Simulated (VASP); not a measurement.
Ca8HC, 20 atoms in the cell. The cell holds a slab with vacuum, 20 atoms: a = 7.891 Å, b = 7.891 Å, c = 19.370 Å, α = 90.00°, β = 90.00°, γ = 90.00°. 

| Property | Result |
| --- | --- |
| Program | VASP 6.6.1 |
| Task | single point |
| Functional | PBEsol |
| Potentials or basis | VASP PAW PBE potentials, release 64 (Ca_sv, C, H) |
| Cutoff | 520 eV |
| k mesh | 2 × 2 × 1 |
| Occupations | fermi-dirac, width 0.05 eV |
| Spin | no spin polarisation |
| Dipole correction | no |
| Further INCAR settings | ALGO = Normal; EDIFF = 1e-06; NBANDS = 101; NELMDL = -8 |

Potentials or basis: VASP PAW PBE potentials, release 64 (Ca_sv, C, H).

Launch:

```sh
$ cat potpaw_PBE.64/Ca_sv/POTCAR potpaw_PBE.64/C/POTCAR potpaw_PBE.64/H/POTCAR > POTCAR
$ mpirun -np 1 vasp_std > vasp.out
```

Hardware: 1 thread of AMD EPYC 9R45 96-Core Processor (Zen 5), with other jobs on the host.

Q: Estimate the wall time of this run.

A: Wall time 19 min on 1 thread of AMD EPYC 9R45 96-Core Processor (Zen 5), on a shared host, peak memory 1.1 GiB. Counts: scf iterations 25, k points 4.
